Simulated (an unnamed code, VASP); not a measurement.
## TiB2SbC3: VASP beside the unnamed code

INCAR

```
SYSTEM = TiB2SbC3
PREC     = Accurate       ! precision mode
ENCUT    = 520            ! plane-wave cutoff, eV
EDIFF    = 1E-6           ! SCF threshold, eV
ISMEAR   = 0              ! smearing method
SIGMA    = 0.1            ! smearing width, eV
LREAL    = .False.        ! projectors in reciprocal space
LASPH    = .True.         ! aspherical terms in the spheres
NELM     = 100            ! most SCF steps
ALGO     = Normal         ! electronic algorithm
ISIF     = 2              ! what is computed and relaxed
LWAVE    = .False.        ! write WAVECAR
LCHARG   = .False.        ! write CHGCAR
GGA      = PE             ! functional
NBANDS   = 26             ! bands
```

The input KPOINTS:

```
Automatic mesh
0
Gamma
  6 6 2
  0 0 0
```

POSCAR

```
TiB2SbC3
1.0
    3.4558941500      0.0000000000      0.0000000000
    0.0000000000      3.4558941500      0.0000000000
    0.0000000000      0.0000000000      7.9831832700
Ti B Sb C
1 2 1 3
Direct
    0.5000000000      0.5000000000      0.5000000000
    0.5000000000      0.5000000000      0.2558259200
    0.5000000000      0.5000000000      0.7441740800
    0.0000000000      0.0000000000      0.0000000000
    0.0000000000      0.5000000000      0.5000000000
    0.5000000000      0.0000000000      0.5000000000
    0.0000000000      0.0000000000      0.5000000000
```

Input for the unnamed code:

```yaml
crystal:
  lattice:
    - [3.45589415, 0.0, 0.0]
    - [0.0, 3.45589415, 0.0]
    - [0.0, 0.0, 7.98318327]
  atoms:
    - { symbol: Ti, position: [0.5, 0.5, 0.5] }
    - { symbol: B, position: [0.5, 0.5, 0.25582592] }
    - { symbol: B, position: [0.5, 0.5, 0.74417408] }
    - { symbol: Sb, position: [0.0, 0.0, 0.0] }
    - { symbol: C, position: [0.0, 0.5, 0.5] }
    - { symbol: C, position: [0.5, 0.0, 0.5] }
    - { symbol: C, position: [0.0, 0.0, 0.5] }
basis:
  ecutwfc: 420
kpoints:
  mp_grid: { grid: [6, 6, 2] }
hamiltonian:
  xc: pbe
scf:
  occupations: { method: gaussian, width: 0.1 }
  lower_state_search: "off"
output:
  forces: true
  stress: true
  eigenvalues: true
```

Alike in both runs: task single point; functional PBE; k mesh 6 × 6 × 2; occupations gaussian, width 0.1 eV; no spin polarisation.

|  | VASP | unnamed code |
| --- | --- | --- |
| version | VASP 6.6.1 | unnamed code |
| potentials or method | VASP PAW PBE potentials, release 64 (Ti_sv, B, Sb, C) | scalar-relativistic, plane waves, PAW |
| plane-wave cutoff (eV) | 520 | 420 |
| valence electrons in the cell | 35 | 45 |

The unnamed code gave:

| Item | Value |
| --- | --- |
| gap on the k mesh at the Fermi level (eV) | none |
| rms of the force components (eV/Å) | 1.259 |

Task: Estimate VASP's values.

Result: gap on the k mesh at the Fermi level (eV): none; rms of the force components (eV/Å): 1.241.

Atom by atom the forces differ by 0.018 eV/Å (rms over components). A gap of «none» marks a metal or a gap that the smearing closes. VASP's potentials hold 35 valence electrons a cell and the unnamed code's 45, so a difference there can come from the potentials and not from the codes.

The k mesh is coarse, so the values compare programs but aren't converged. Spin-orbit coupling is off throughout.

How long it took:

|  | VASP | unnamed code |
| --- | --- | --- |
| wall time | not given | 2.7 s |
| run on | 1 core | 1 thread |
| processor | Intel Xeon Platinum 8375C (Ice Lake) | Intel Xeon Platinum 8375C (Ice Lake) |
| launch command | `mpirun -np 1 vasp_std > vasp.out` | `dft run input.yaml --threads 1 --pin off --max-ram 2048MiB --backend cpu --events-out ev --progress --plain --runs-dir out` |

Each time is that of a single run on a host shared with other jobs, which can slow it. A run may also have computed things that aren't shown. The unnamed code was a development build.
